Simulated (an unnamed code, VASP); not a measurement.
Two plane-wave programs on NaCl

```
Na Cl
1.0
     3.91550    0.00000    0.00000
    -1.95775    3.39092    0.00000
     0.00000    0.00000    6.76974
Na Cl
2 2
Direct
  0.00000 0.00000 0.00000
  0.00000 0.00000 0.50000
  0.33333 0.66667 0.25000
  0.66667 0.33333 0.75000
```

Alike in both runs: task single point; functional PBE; k mesh 6 × 6 × 4; no spin polarisation.

```csv
,VASP,unnamed code
version,VASP 6.6.1,unnamed code
potentials or method,"VASP PAW PBE potentials, release 64 (Na_pv, Cl)","plane waves, PAW"
plane-wave cutoff (eV),520,420
occupations,"gaussian, width 0.01 eV",fixed
valence electrons in the cell,28,32
```

The unnamed code gave:

| Property | Result |
| --- | --- |
| gap on the k mesh at the Fermi level (eV) | 5.01 |
| pressure (GPa) | 0.8 |
| traceless stress, the component that is largest in VASP (GPa) | 0.05 |

Task: What did VASP give for the same quantities?

Result: gap on the k mesh at the Fermi level (eV): 5.01; pressure (GPa): 0.8; traceless stress, the component that is largest in VASP (GPa): 0.06.

VASP's potentials hold 28 valence electrons a cell and the unnamed code's 32, so a difference there can come from the potentials and not from the codes.

Cost of the runs:

- unnamed code: 1.1 s of wall time on 2 threads of an Arm Neoverse V2, started by `dft run input.yaml --threads 2 --pin off --max-ram 2764MiB --backend cpu --events-out ev --progress --plain --runs-dir out`.

Each time is that of a single run on a host shared with other jobs, which can slow it. A run may also have computed things that aren't shown. The unnamed code was a development build. These times show the scale of the cost.
